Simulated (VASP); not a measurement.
## Zr: single point with PBEsol

The system is Zr.

```
Zr
1.0
     4.08196    0.00000    0.00000
     0.00000    4.08196    0.00000
     0.00000    0.00000    4.08196
Zr
1
Direct
  0.00000 0.00000 0.00000
```

```json
{
 "Program": "VASP 6.6.1",
 "Task": "single point",
 "Functional": "PBEsol",
 "Potentials or basis": "VASP PAW PBE potentials, release 64 (Zr_sv)",
 "Cutoff": "500 eV",
 "k mesh": "6 × 6 × 6",
 "Occupations": "fermi-dirac, width 0.15 eV",
 "Spin": "no spin polarisation"
}
```

```yaml
Pressure: -9.8 GPa
Band_gap_on_the_k_mesh: zero (band 6 reaches 1.10 eV, above the bottom of band 7 at 0.46 eV)
```

Levels at points of the mesh, in eV from the Fermi level:
| k point | band 3 | band 4 | band 5 | band 6 | band 7 | band 8 | band 9 | band 10 |
| --- | --- | --- | --- | --- | --- | --- | --- | --- |
| (0.00, 0.00, 0.00) | -28.24 | -28.24 | -2.99 | -0.44 | -0.44 | 1.42 | 1.42 | 1.42 |
| (0.50, 0.00, 0.00) | -28.23 | -28.23 | -1.55 | -0.24 | 0.15 | 0.81 | 0.81 | 1.48 |
| (0.50, 0.50, 0.00) | -28.27 | -28.23 | -0.53 | -0.50 | 0.92 | 0.92 | 1.84 | 1.86 |
| (0.50, 0.50, 0.50) | -28.26 | -28.26 | -0.16 | -0.16 | -0.16 | 1.88 | 1.88 | 3.61 |

It took 29 s on 1 thread of Intel Xeon 8259CL, with other jobs on the host, peak memory 0.16 GiB.

Caveat: the PAW data sets were made with another functional, which shifts forces and pressure a little.
